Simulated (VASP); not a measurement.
Runs of VASP 6.6.1 on Ir. The structure is that of space group Pm-3m (No. 221), or close to it. The cells are those of the table. This isn't the form of Ir at room conditions, which is fcc.

```tsv
spin	cell	k mesh	gap on the mesh (eV)	pressure (GPa)
non-collinear, zero start, SOC	a = 2.553 Å, 1 atom	12 × 12 × 12	-	2.9
off	a = 2.519 Å, 1 atom	14 × 14 × 14	none	(b)
off	a = 2.620 Å, 1 atom	14 × 14 × 14	none	-16.1
off	a = 2.553 Å, 1 atom	14 × 14 × 14	none	(a)
off	a = 2.447 Å, 1 atom	14 × 14 × 14	none	48.6
```

Alike in all rows: task single point; level r2SCAN; potentials or basis VASP PAW PBE potentials, release 64 (Ir); cutoff (eV) 550; smearing fermi-dirac 0.1 eV.

Estimate the missing entries.

(a) 1.1; (b) 13.4.

Caveats: the PAW data sets were made with another functional, which shifts forces and pressure a little; spin-orbit coupling is left out, which moves the levels of the heavy elements (at least some runs); the cell stands under pressure (at least some runs); the cell stands under tension (at least some runs).

A k mesh can miss the band edges, and rows without SOC leave out spin-orbit coupling on Ir.

A gap of «none» marks levels without a gap at the run's occupations.

Wall times: r2SCAN single point (4 runs), 40 to 58 s each; r2SCAN single point with spin-orbit coupling, 1.9 min. They ran on one MPI rank of Intel Xeon (Emerald Rapids) or Intel Xeon 8481C. Launch command of the longest: `mpirun -np 1 vasp_ncl > vasp.out`. The times give a sense of scale, and aren't a controlled comparison. The hosts were shared, so the times are rough.
